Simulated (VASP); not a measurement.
WC, 2 atoms in the cell. Symmetry: P-6m2, No. 187, hexagonal system. Conventional cell: a = 2.926 Å, b = 2.926 Å, c = 2.840 Å, α = 90.00°, β = 90.00°, γ = 120.00°. W (site symmetry -6m2) has 6 C at 2.21 Å and 8 W at 2.84 to 2.93 Å within 3.0 Å. Within 3.0 Å of C (site symmetry -6m2) lie 6 W at 2.21 Å and 8 C at 2.84 to 2.93 Å. 

```yaml
Program: VASP 6.6.1
Task: single point
Functional: LDA
Potentials_or_basis: VASP PAW LDA potentials, release 64 (W_sv, C_h)
Cutoff: 1300 eV
k_mesh: 10 × 10 × 8
Occupations: gaussian, width 0.05 eV
Spin: no spin polarisation
Dipole_correction: no
Further_INCAR_settings: ALGO = Normal; EDIFF = 1e-06; NBANDS = 16
```

Potentials or basis: VASP PAW LDA potentials, release 64 (W_sv, C_h).

Command:

```console
$ cat potpaw_LDA.64/W_sv/POTCAR potpaw_LDA.64/C_h/POTCAR > POTCAR
$ mpirun -np 1 vasp_std > vasp.out
```

Hardware: 1 thread of AMD EPYC 7R32 (Zen 2), with other jobs on the host.

Q: How long does it take, and how much memory?

A: Run time: 76 s on 1 thread of AMD EPYC 7R32 (Zen 2), on a shared host, peak memory 0.22 GiB. Counts: scf iterations 12, k points 70.
